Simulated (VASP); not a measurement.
# MgTi7O15 (a cell with a defect) in VASP: notebook

MgTi7O15 (a cell with a defect) is run at these levels: PBE; tasks: single point.

Program: VASP 6.6.1. These are calculated values, not measurements. Logs are shortened: lines on timing, memory, paths and dates and some standing lists are left out, and cuts for length are marked.

## (1) The cell of the first run

The cell holds a defect, 23 atoms: a = 6.567 Å, b = 6.567 Å, c = 5.927 Å, α = 90.00°, β = 90.00°, γ = 90.00°.

## (2) Single point, PBE

File INCAR:

```
PREC = Accurate ; ENCUT = 520
EDIFF = 1E-6 ; ISMEAR = -1
SIGMA = 0.01 ; LREAL = F
LASPH = T ; NELM = 120
ALGO = Normal ; ISIF = 2
LWAVE = F ; LCHARG = T
GGA = PE ; LELF = T
LVHAR = T ; NBANDS = 105
GGA_COMPAT = F
```

File KPOINTS:

```
regular mesh
0
Gamma
  1 1 1
```

File POSCAR:

```
MgTi7O15
1.0
    4.6435389800      4.6435389800      0.0000000000
   -4.6435389800      4.6435389800      0.0000000000
    0.0000000000      0.0000000000      5.9273749100
Ti Mg O
7 1 15
Direct
   -0.0488711306      0.5002529342     -0.0409643398
    0.4908380246      0.0922349316     -0.0825297889
   -0.0063989987      0.0270128022      0.2038717001
    0.0391341606      0.4732437930      0.4691953929
    0.4846844206     -0.0114044483      0.4467878344
   -0.0046128610     -0.0516293717      0.7109982183
    0.4663867385      0.5394301654      0.7398943152
    0.5480483767      0.4417542329      0.3170916348
    0.2384436751      0.4350060393      0.2914902510
    0.6848923878      0.0731852368      0.2507617660
    0.0012644451      0.2055114653     -0.0195685277
   -0.0222278741      0.8015324122      0.0268955486
    0.5183409702      0.5250901329      0.0174935788
    0.3000140638      0.0213774452      0.2261415922
    0.8368176765      0.4769860896      0.2580973910
    0.1843239615      0.5316719663      0.7757150627
    0.6939545493     -0.0276674753      0.7841864351
    0.0068733137      0.1732761378      0.5326713845
    0.5121642158      0.7151161031      0.4819703568
    0.0083079953      0.7832996591      0.4794869640
    0.4811183904      0.2694959610      0.6246417776
    0.2979996520     -0.0471097585      0.7770090588
    0.7891225886      0.4997187511      0.7261740763
```

Potentials or basis: VASP PAW PBE potentials, release 64 (Ti_sv, Mg, O).

On the command line:

```
$ cat potpaw_PBE.64/Ti_sv/POTCAR potpaw_PBE.64/Mg/POTCAR potpaw_PBE.64/O/POTCAR > POTCAR
$ mpirun -np 1 vasp_gam > vasp.out
```

OUTCAR:

```text
PREC = Accurate
   ENCUT = 520
   EDIFF = 1E-6
   ISMEAR = -1
   LREAL = F
   LASPH = T
   NELM = 120
   ISIF = 2
   GGA = PE

 ion  position               nearest neighbor table
   1  0.951  0.500  0.959-  23 1.74  16 1.89  15 1.93  11 1.97  12 2.03
   2  0.491  0.092  0.917-  17 1.74  22 1.77  21 2.09  14 2.27  10 2.35   5 2.87
   3  0.994  0.027  0.204-  11 1.77  12 1.82  14 2.02  10 2.07  18 2.17  20 2.29
   4  0.039  0.473  0.469-   9 1.70  15 1.83  18 2.02  20 2.05  16 2.09  23 2.25
   5  0.485  0.989  0.447-  14 1.80  19 1.82  10 1.84  21 2.12  22 2.32  17 2.43   2 2.87   8 3.10

   6  0.995  0.948  0.711-  20 1.75  18 1.82  22 2.03  17 2.03  12 2.11  11 2.32
   7  0.466  0.539  0.740-  13 1.68  16 1.87  21 1.90  19 1.94  23 2.14   8 2.64
   8  0.548  0.442  0.317-  13 1.87  15 1.94   9 2.04  19 2.06  21 2.19  10 2.61   7 2.64   5 3.10

   9  0.238  0.435  0.291-   4 1.70   8 2.04
  10  0.685  0.073  0.251-   5 1.84   3 2.07   2 2.35   8 2.61
  11  0.001  0.206  0.980-   3 1.77   1 1.97   6 2.32
  12  0.978  0.802  0.027-   3 1.82   1 2.03   6 2.11
  13  0.518  0.525  0.017-   7 1.68   8 1.87
  14  0.300  0.021  0.226-   5 1.80   3 2.02   2 2.27
  15  0.837  0.477  0.258-   4 1.83   1 1.93   8 1.94
  16  0.184  0.532  0.776-   7 1.87   1 1.89   4 2.09
  17  0.694  0.972  0.784-   2 1.74   6 2.03   5 2.43
  18  0.007  0.173  0.533-   6 1.82   4 2.02   3 2.17
  19  0.512  0.715  0.482-   5 1.82   7 1.94   8 2.06
  20  0.008  0.783  0.479-   6 1.75   4 2.05   3 2.29
  21  0.481  0.269  0.625-   7 1.90   2 2.09   5 2.12   8 2.19
  22  0.298  0.953  0.777-   2 1.77   6 2.03   5 2.32
  23  0.789  0.500  0.726-   1 1.74   7 2.14   4 2.25

  LATTYP: Found a simple tetragonal cell.
 ALAT       =     6.5669558029
 C/A-ratio  =     0.9026061828

  Lattice vectors:

 A1 = (   4.6435389800,   4.6435389800,   0.0000000000)
 A2 = (  -4.6435389800,   4.6435389800,   0.0000000000)
 A3 = (   0.0000000000,   0.0000000000,   5.9273749100)

Analysis of symmetry for initial positions (statically):
=====================================================================
 Subroutine PRICEL returns:
 Original cell was already a primitive cell.

 Routine SETGRP: Setting up the symmetry group for a
 simple tetragonal supercell.

 Subroutine GETGRP returns: Found  1 space group operations
 (whereof  1 operations were pure point group operations)
 out of a pool of 16 trial point group operations.

The static configuration has the point symmetry C_1 .

Analysis of symmetry for dynamics (positions and initial velocities):
=====================================================================
 Subroutine PRICEL returns:
 Original cell was already a primitive cell.

 Routine SETGRP: Setting up the symmetry group for a
 simple tetragonal supercell.

 Subroutine GETGRP returns: Found  1 space group operations
 (whereof  1 operations were pure point group operations)
 out of a pool of 16 trial point group operations.

The dynamic configuration has the point symmetry C_1 .

 Subroutine INISYM returns: Found  1 space group operations
 (whereof  1 operations are pure point group operations),
 and found     1 'primitive' translations

----------------------------------------------------------------------------------------

                                     Primitive cell

  volume of cell :     255.6175

  direct lattice vectors                    reciprocal lattice vectors
     4.643538980  4.643538980  0.000000000     0.107676495  0.107676495  0.000000000
    -4.643538980  4.643538980  0.000000000    -0.107676495  0.107676495  0.000000000
     0.000000000  0.000000000  5.927374910     0.000000000  0.000000000  0.168708748

  length of vectors
     6.566955803  6.566955803  5.927374910     0.152277559  0.152277559  0.168708748

  position of ions in fractional coordinates (direct lattice)
     0.951128869  0.500252934  0.959035660
     0.490838025  0.092234932  0.917470211
     0.993601001  0.027012802  0.203871700
     0.039134161  0.473243793  0.469195393
     0.484684421  0.988595552  0.446787834
     0.995387139  0.948370628  0.710998218
[... 15 lines left out ...]
     0.297999652  0.952890242  0.777009059
     0.789122589  0.499718751  0.726174076

  ion indices of the primitive-cell ions
   primitive index   ion index
                 1           1
                 2           2
                 3           3
                 4           4
                 5           5
                 6           6
[... 15 lines left out ...]
                22          22
                23          23

----------------------------------------------------------------------------------------

 KPOINTS: regular mesh

Automatic generation of k-mesh.
 Grid dimensions read from file:
 generate k-points for:    1    1    1

 Generating k-lattice:

  Cartesian coordinates                     Fractional coordinates (reciprocal lattice)
     0.107676495  0.107676495  0.000000000     1.000000000  0.000000000  0.000000000
    -0.107676495  0.107676495  0.000000000     0.000000000  1.000000000  0.000000000
     0.000000000  0.000000000  0.168708748     0.000000000  0.000000000  1.000000000

  Length of vectors
     0.152277559  0.152277559  0.168708748

  Shift w.r.t. Gamma in fractional coordinates (k-lattice)
     0.000000000  0.000000000  0.000000000

 Subroutine IBZKPT returns following result:
 ===========================================

 Found      1 irreducible k-points:

 Following reciprocal coordinates:
            Coordinates               Weight
  0.000000  0.000000  0.000000      1.000000
   k-points           NKPTS =      1   k-points in BZ     NKDIM =      1   number of bands    NBANDS=    105
   number of dos      NEDOS =    301   number of ions     NIONS =     23
   total plane-waves  NPLWV = 120000
   dimension x,y,z NGX =    50 NGY =   50 NGZ =   48
   dimension x,y,z NGXF=   100 NGYF=  100 NGZF=   96
   ions per type =               7   1  15
   NGX,Y,Z   is equivalent  to a cutoff of  12.66, 12.66, 13.46 a.u.
   NGXF,Y,Z  is equivalent  to a cutoff of  25.32, 25.32, 26.93 a.u.
 SYSTEM =  unknown system
   PREC   = accura    normal or accurate (medium, high low for compatibility)
   ISTART =      0    job   : 0-new  1-cont  2-samecut
   ICHARG =      2    charge: 1-file 2-atom 10-const
   ISPIN  =      1    spin polarized calculation?
   LNONCOLLINEAR =      F non collinear calculations
   LSORBIT =      F    spin-orbit coupling
   LASPH  =      T    aspherical Exc in radial PAW
   ENCUT  =  520.0 eV  38.22 Ry    6.18 a.u.  12.21 12.21 11.02*2*pi/ulx,y,z
   NELM   =    120;   NELMIN=  2; NELMDL= -5     # of ELM steps
   EDIFF  = 0.1E-05   stopping-criterion for ELM
   LREAL  =      F    real-space projection
   EDIFFG = 0.1E-04   stopping-criterion for IOM
   NSW    =      0    number of steps for IOM
   IBRION =     -1    ionic relax: 0-MD 1-quasi-New 2-CG
   NFREE  =      0    steps in history (QN), initial steepest desc. (CG)
   ISIF   =      2    stress and relaxation
   ISYM   =      2    0-nonsym 1-usesym 2-fastsym
   POTIM  = 0.5000    time-step for ionic-motion
   TEBEG  =    0.0;   TEEND  =   0.0 temperature during run
   PSTRESS=    0.0 pullay stress
   NELECT =     176.0000    total number of electrons
   NUPDOWN=      -1.0000    fix difference up-down
   EMIN   =  10.00;   EMAX   =-10.00  energy-range for DOS
   EFERMI =   0.00;   METHOD = LEGACY
   ISMEAR =    -1;   SIGMA  =   0.01  broadening in eV -4-tet -1-fermi 0-gaus
   EFERMI_NEDOS =   21; number of points for ismear=-14 and -15
   IALGO  =     38    algorithm
   IMIX   =      4    mixing-type and parameters
     AMIX     =   0.40;   BMIX     =  1.00
     AMIX_MAG =   1.60;   BMIX_MAG =  1.00
  volume/ion in A,a.u.               =      11.11        75.00
  Fermi-wavevector in a.u.,A,eV,Ry     =   1.445602  2.731792 28.432996  2.089766
  Thomas-Fermi vector in A             =   2.563766
   LORBIT       =      0    0 simple, 1 ext, 2 COOP (PROOUT), +10 PAW based schemes
   GGA     = PE    functional components
   LHFCALC =     F    Hartree Fock is set to
   AEXX    =    0.0000 exact exchange contribution
   IVDW    =     0    specifies the selected vdW correction
   LEPSILON=     F    determine dielectric tensor
   LRPA    =     F    only Hartree local field effects (RPA)
 non-spin polarized calculation
  energy-cutoff  :      520.00
  volume of cell :      255.62
 maximum number of plane-waves:      3432
 NGX is ok and might be reduce to    50
   NGX = 25   NGY = 25   NGZ = 23

 number of electron     175.9999988 magnetization

 Free energy of the ion-electron system (eV)
  ---------------------------------------------------
  ext. energy  EPLUGINS =         0.00000000
  ---------------------------------------------------
  free energy    TOTEN  =      -194.82039130 eV

  energy without entropy =     -194.82039130  energy(sigma->0) =     -194.82039130

 E-fermi :   4.4760     XC(G=0): -10.8697

 val. band max:        4.0897140718   @ k =   0.0000   0.0000   0.0000
 cond. band min:       6.4340906848   @ k =   0.0000   0.0000   0.0000
 fundamental gap:      2.3443766130
 Fermi energy:         4.4759819287

 k-point     1 :       0.0000    0.0000    0.0000
  band No.  band energies     occupation
      1     -53.1325      2.00000
      2     -52.7411      2.00000
      3     -52.6162      2.00000
      4     -52.4041      2.00000
      5     -52.1480      2.00000
      6     -52.1323      2.00000
[... 92 lines left out ...]
     99       7.5731      0.00000
    100       7.6694      0.00000
 [bands above 100 left out]

------------------------ aborting loop because EDIFF is reached ----------------------------------------

  FORCE on cell =-STRESS in cart. coord.  units (eV):
  Direction    XX          YY          ZZ          XY          YZ          ZX
  --------------------------------------------------------------------------------------
  -------------------------------------------------------------------------------------
  Total        6.8353346     11.0211438     15.0954509      3.4112602      3.1712218     -0.8023881
  in kB       42.8429904     69.0790995     94.6163277     21.3813363     19.8768070     -5.0292645
  external PRESSURE =      68.8461392 kB  Pullay stress =       0.0000000 kB

 VOLUME and BASIS-vectors are now :
 -----------------------------------------------------------------------------
  energy-cutoff  :      520.00
  volume of cell :      255.62
      direct lattice vectors                 reciprocal lattice vectors
     4.643538980  4.643538980  0.000000000     0.107676495  0.107676495  0.000000000
    -4.643538980  4.643538980  0.000000000    -0.107676495  0.107676495  0.000000000
     0.000000000  0.000000000  5.927374910     0.000000000  0.000000000  0.168708748

 POSITION                                       TOTAL-FORCE (eV/Angst)
 -----------------------------------------------------------------------------------
      2.09366      6.73955      5.68456         0.042971      0.054134      0.098330
      1.85093      2.70752      5.43819        -0.114059      0.088633      0.149228
      4.48839      4.73926      1.20842        -0.006969     -0.002172      0.124605
     -2.01580      2.37925      2.78110        -0.085124     -0.053776      0.133877
     -2.33993      6.84123      2.64828        -0.012003      0.009616      0.100985
      0.21832      9.02591      4.21435        -0.034417      0.005512      0.119584
[... 15 lines left out ...]
     -3.04101      5.80856      4.60562        -0.005780     -0.093785     -0.054961
      1.34386      5.98478      4.30431        -0.063524     -0.061652     -0.113088
 -----------------------------------------------------------------------------------
    total drift:                                0.000300     -0.000106     -0.000477

  FREE ENERGIE OF THE ION-ELECTRON SYSTEM (eV)
  ---------------------------------------------------
  free  energy   TOTEN  =      -194.8203912973 eV

  energy  without entropy=     -194.8203912973  energy(sigma->0) =     -194.82039130
```

Wall time 88 s (1 thread of Intel Xeon 8481C, shared host); peak memory 0.32 GiB.

Results:

* Free energy: -194.8204 eV
* Pressure: 6.9 GPa
* Largest force: 0.208 eV/Å

Forces on the atoms (eV/Å):
```
Ti   0.043  0.054  0.098
Ti  -0.114  0.089  0.149
Ti  -0.007 -0.002  0.125
Ti  -0.085 -0.054  0.134
Ti  -0.012  0.010  0.101
Ti  -0.034  0.006  0.120
Ti  -0.027  0.055 -0.123
Mg  -0.001 -0.009  0.005
O    0.138  0.092 -0.101
O    0.022  0.068 -0.052
O   -0.013  0.023 -0.079
O    0.036 -0.035 -0.024
O    0.026  0.001  0.179
O   -0.048 -0.038 -0.079
O   -0.052 -0.066  0.001
O   -0.006 -0.006 -0.013
O    0.108  0.020 -0.057
O   -0.029  0.031 -0.031
O    0.050 -0.033 -0.042
O    0.049 -0.039 -0.110
O    0.026 -0.012 -0.032
O   -0.006 -0.094 -0.055
O   -0.064 -0.062 -0.113
```

Caveat: the k points lie up to 1.06 Å⁻¹ apart, too coarse for converged energies, forces and pressures.

## (3) Single point, PBE

File INCAR:

```
PREC     = Accurate       # precision mode
ENCUT    = 520            # plane-wave cutoff, eV
EDIFF    = 1E-6           # SCF threshold, eV
ISMEAR   = -1             # smearing method
SIGMA    = 0.01           # smearing width, eV
LREAL    = False          # projectors in reciprocal space
LASPH    = True           # aspherical terms in the spheres
NELM     = 120            # most SCF steps
ALGO     = Normal         # electronic algorithm
ISIF     = 2              # what is computed and relaxed
LWAVE    = False          # write WAVECAR
LCHARG   = False          # write CHGCAR
GGA      = PE             # functional
NBANDS   = 105            # bands
GGA_COMPAT= False
```

File KPOINTS:

```
Automatic mesh
0
Gamma
  1 1 1
```

File POSCAR:

```
MgTi7O15
1.0
    4.6435389800      4.6435389800      0.0000000000
   -4.6435389800      4.6435389800      0.0000000000
    0.0000000000      0.0000000000      5.9273749100
Ti Mg O
7 1 15
Direct
   -0.0323626012      0.5037959216     -0.0319374095
    0.4948024578      0.0870580610     -0.0478505248
   -0.0033051300      0.0224818830      0.2066766517
    0.0273408925      0.4795339308      0.4646986300
    0.4928040897     -0.0109136588      0.4576395185
   -0.0031091588     -0.0396248423      0.7131161879
    0.4765589370      0.5084692968      0.7247407268
    0.5287810678      0.4652196330      0.2910652736
    0.2217391745      0.4709913084      0.2744752989
    0.6950588794      0.0433596016      0.2577557558
    0.0008973759      0.2085747539     -0.0082891669
   -0.0146206375      0.8016145694      0.0281202054
    0.5090846680      0.3693961669     -0.0032798668
    0.3041537944      0.0156238594      0.2365671180
    0.8234153986      0.4876747045      0.2577915221
    0.1968001139      0.5309327671      0.7803332960
    0.6976588361     -0.0163129889      0.7831954399
    0.0069232756      0.1836143734      0.5308267231
    0.5044859126      0.7083435746      0.4959800999
    0.0064894470      0.7864861296      0.4887745493
    0.4833219899      0.2798353811      0.5660279721
    0.2977390749     -0.0274260646      0.7794425138
    0.7861608389      0.5174802043      0.7517236665
```

Potentials or basis: VASP PAW PBE potentials, release 64 (Ti_sv, Mg, O).

On the command line:

```
$ cat potpaw_PBE.64/Ti_sv/POTCAR potpaw_PBE.64/Mg/POTCAR potpaw_PBE.64/O/POTCAR > POTCAR
$ mpirun -np 1 vasp_gam > vasp.out
```

It took 60 s on 1 thread of Intel Xeon (Emerald Rapids), shared host; peak memory 0.32 GiB.

Results (log left out):

| Item | Value |
| --- | --- |
| Free energy | -196.9621 eV |
| Pressure | 7.3 GPa |
| Largest force | 1.458 eV/Å |

Forces in eV/Å, atoms in the order of the input:
```
Ti   0.115  0.234  0.161
Ti   0.007  0.034  0.401
Ti   0.030  0.009  0.149
Ti  -0.215 -0.035  0.130
Ti   0.025  0.061  0.195
Ti  -0.118  0.105  0.146
Ti   0.235 -0.029 -0.062
Mg  -0.307  0.049 -0.218
O   -0.278  0.247 -0.249
O    0.268 -0.077  0.015
O   -0.063  0.058  0.004
O    0.076  0.039 -0.022
O    0.950 -1.096 -0.147
O    0.026 -0.004  0.043
O   -0.266 -0.074 -0.002
O    0.080  0.106 -0.004
O   -0.002  0.133 -0.060
O   -0.128  0.128 -0.059
O   -0.002 -0.107  0.070
O    0.001 -0.017 -0.011
O   -0.024  0.072 -0.575
O   -0.164  0.112 -0.027
O   -0.247  0.053  0.123
```

Stress tensor (GPa, compression positive):
```
 4.71 -0.40 -0.45
-0.40  5.19  1.40
-0.45  1.40 11.95
```

Levels at points of the mesh, in eV from the Fermi level:
| k point | band 85 | band 86 | band 87 | band 88 | band 89 | band 90 | band 91 | band 92 |
| --- | --- | --- | --- | --- | --- | --- | --- | --- |
| (0.00, 0.00, 0.00) | -0.86 | -0.75 | -0.73 | -0.24 | 2.31 | 2.73 | 2.84 | 2.88 |

Caveat: the k points lie up to 1.06 Å⁻¹ apart, too coarse for converged energies, forces and pressures.
